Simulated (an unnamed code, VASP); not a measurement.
## MgS in VASP and in the unnamed code

The input INCAR:

```
PREC = Accurate ; ENCUT = 840
EDIFF = 1E-7 ; ISMEAR = 0
SIGMA = 0.02 ; LREAL = F
LASPH = T ; NELM = 120
ALGO = Normal ; ISIF = 3
LWAVE = F ; LCHARG = F
GGA = PE ; IBRION = 2
NSW = 100 ; EDIFFG = -0.01
GGA_COMPAT = F ; NELMIN = 4
```

Contents of KPOINTS:

```
Automatic mesh
0
Gamma
  6 6 6
```

POSCAR

```
MgS
1.0
    5.6086372125      0.0000000000      0.0000000000
   -2.8043186063      4.8572223067      0.0000000000
    0.0000000000      0.0000000000      4.4496121493
Mg S
1 1
Direct
    0.0000000000      0.0000000000      0.0000000000
    0.0000000000      0.0000000000      0.5000000000
```

Input for the unnamed code:

```yaml
crystal:
  lattice:
    - [5.6086372125, 0.0, 0.0]
    - [-2.8043186063, 4.8572223067, 0.0]
    - [0.0, 0.0, 4.4496121493]
  atoms:
    - { symbol: Mg, position: [0.0, 0.0, 0.0] }
    - { symbol: S, position: [0.0, 0.0, 0.5] }
basis:
  ecutwfc: 420
kpoints:
  mp_grid: { grid: [6, 6, 6] }
hamiltonian:
  xc: pbe
scf:
  occupations: { method: gaussian, width: 0.02 }
output:
  forces: true
  stress: true
  eigenvalues: true
relax:
  adjacent_minimum: "off"
  f_tol: 0.01
  max_steps: 80
  cell: { stress_tol: 0.05 }
```

Alike in both runs: task relaxation of cell and atoms; functional PBE; k mesh 6 × 6 × 6; occupations gaussian, width 0.02 eV; no spin polarisation.

|  | VASP | unnamed code |
| --- | --- | --- |
| version | VASP 6.6.1 | unnamed code |
| potentials or method | VASP PAW PBE potentials, release 64 (Mg_sv, S) | scalar-relativistic, plane waves, PAW |
| plane-wave cutoff (eV) | 840 | 420 |
| valence electrons in the cell | 16 | 16 |

```tsv
	VASP	unnamed code	unnamed code less VASP
gap on the k mesh at the Fermi level, each at its own relaxed structure (eV)	2.19	2.37	+0.177
relaxed volume (Å³/atom)	65.66	76.35	+10.693
relaxed length of the cell vector where the two differ most in proportion (Å)	5.836	6.291	+0.4550
```

One of these differences is far larger than is usual between the two programs; its cause wasn't traced.

Run times:

- unnamed code: 9.9 s of wall time on 1 thread of an Intel Xeon 6975P-C (Granite Rapids), started by `dft run input.yaml --threads 1 --pin off --max-ram 2560MiB --backend cpu --events-out ev --progress --plain --runs-dir out`.

Each time is that of a single run on a host shared with other jobs, which can slow it. The unnamed code's time covers its whole relaxation, of 7 steps. The unnamed code was a development build.
